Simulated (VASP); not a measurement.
A run of VASP 6.6.1:

INCAR

```
SYSTEM = NaF
PREC = Accurate
ENCUT = 600
EDIFF = 1E-6
ISMEAR = 0
SIGMA = 0.01
LREAL = .FALSE.
LASPH = .TRUE.
NELM = 120
ALGO = Normal
ISIF = 2
LWAVE = .FALSE.
LCHARG = .TRUE.
GGA = PE
IVDW = 12
LELF = .TRUE.
LVHAR = .TRUE.
NBANDS = 14
GGA_COMPAT = .FALSE.
```

Contents of KPOINTS:

```
regular mesh
0
G
  5 5 5
  0 0 0
```

File POSCAR:

```
NaF
1.0
    0.0000000000      2.3238602401      2.3238602401
    2.3238602401      0.0000000000      2.3238602401
    2.3238602401      2.3238602401      0.0000000000
Na F
1 1
Direct
    0.9825100000      0.9496500000      0.0418700000
    0.4716100000      0.5289700000      0.4931600000
```

Potentials or basis: VASP PAW PBE potentials, release 64 (Na_pv, F).

Command:

```bash
$ cat potpaw_PBE.64/Na_pv/POTCAR potpaw_PBE.64/F/POTCAR > POTCAR
$ mpirun -np 1 vasp_std > vasp.out
```

Hardware: 1 thread of AMD EPYC 7R13 Processor (Zen 3) (shared host).

Problem. Estimate the wall time of this run.

Solution. Run time: 20 s on 1 thread of AMD EPYC 7R13 Processor (Zen 3), with other jobs on the host, peak memory 0.14 GiB. Counts: scf iterations 12, k points 63.
